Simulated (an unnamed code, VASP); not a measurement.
## Cu: VASP beside the unnamed code

Contents of INCAR:

```
  PREC = Accurate
  ENCUT = 820
  EDIFF = 1E-6
  ISMEAR = 0
  SIGMA = 0.15
  LREAL = False
  LASPH = True
  NELM = 120
  ALGO = Normal
  ISIF = 2
  LWAVE = False
  LCHARG = True
  GGA = CA
  LELF = True
  LVHAR = True
  NBANDS = 16
  GGA_COMPAT = False
```

KPOINTS

```
regular mesh
0
Gamma
  24 24 24
```

POSCAR

```
Cu
1.0
   -1.4759662850      1.4759662850      1.2291847222
    1.4759662850     -1.4759662850      1.2291847222
    1.4759662850      1.4759662850     -1.2291847222
Cu
1
Direct
    0.0000000000      0.0000000000      0.0000000000
```

Input for the unnamed code:

```yaml
crystal:
  lattice:
    - [-1.475966285, 1.475966285, 1.2291847222]
    - [1.475966285, -1.475966285, 1.2291847222]
    - [1.475966285, 1.475966285, -1.2291847222]
  atoms:
    - { symbol: Cu, position: [0.0, 0.0, 0.0] }
basis:
  ecutwfc: 520.0
kpoints:
  mp_grid: { grid: [24, 24, 24] }
hamiltonian:
  xc: lda
  pseudopotentials: { kind: paw, paw: { folder: soft_1 } }
scf:
  occupations: { method: gaussian, width: 0.15 }
output:
  forces: true
  stress: true
  eigenvalues: true
  write_density: true
  write_potential: true
  elf: true
  volumetric_format: npy
```

Alike in both runs: task single point; functional LDA; k mesh 24 × 24 × 24; occupations gaussian, width 0.15 eV; no spin polarisation.

|  | VASP | unnamed code |
| --- | --- | --- |
| version | VASP 6.6.1 | unnamed code |
| potentials or method | VASP PAW LDA potentials, release 64 (Cu_sv_GW) | scalar-relativistic, plane waves, PAW |
| plane-wave cutoff (eV) | 820 | 520 |
| valence electrons in the cell | 19 | 19 |

```csv
,VASP,unnamed code,unnamed code less VASP
gap on the k mesh at the Fermi level (eV),none,none,-
pressure (GPa),4.9,5.4,+0.50
"traceless stress, the component that is largest in VASP (GPa)",6.14,6.03,-0.109
```

The unnamed code warns that its potentials were made for another functional, while VASP's fit it. LDA's correlation is that of Perdew and Zunger in VASP and of Perdew and Wang (1992) in the unnamed code. A gap of «none» marks a metal or a gap that the smearing closes.

Time and hardware:

- unnamed code: 5.9 s of wall time on 1 thread of an AMD EPYC 9R45 (Zen 5), started by `dft run input.yaml --threads 1 --pin off --max-ram 2048MiB --backend cpu --events-out ev --progress --plain --runs-dir out`.

Each run was timed once on a shared host, so it is rough. A run may also have computed things that aren't shown. The unnamed code was a development build.
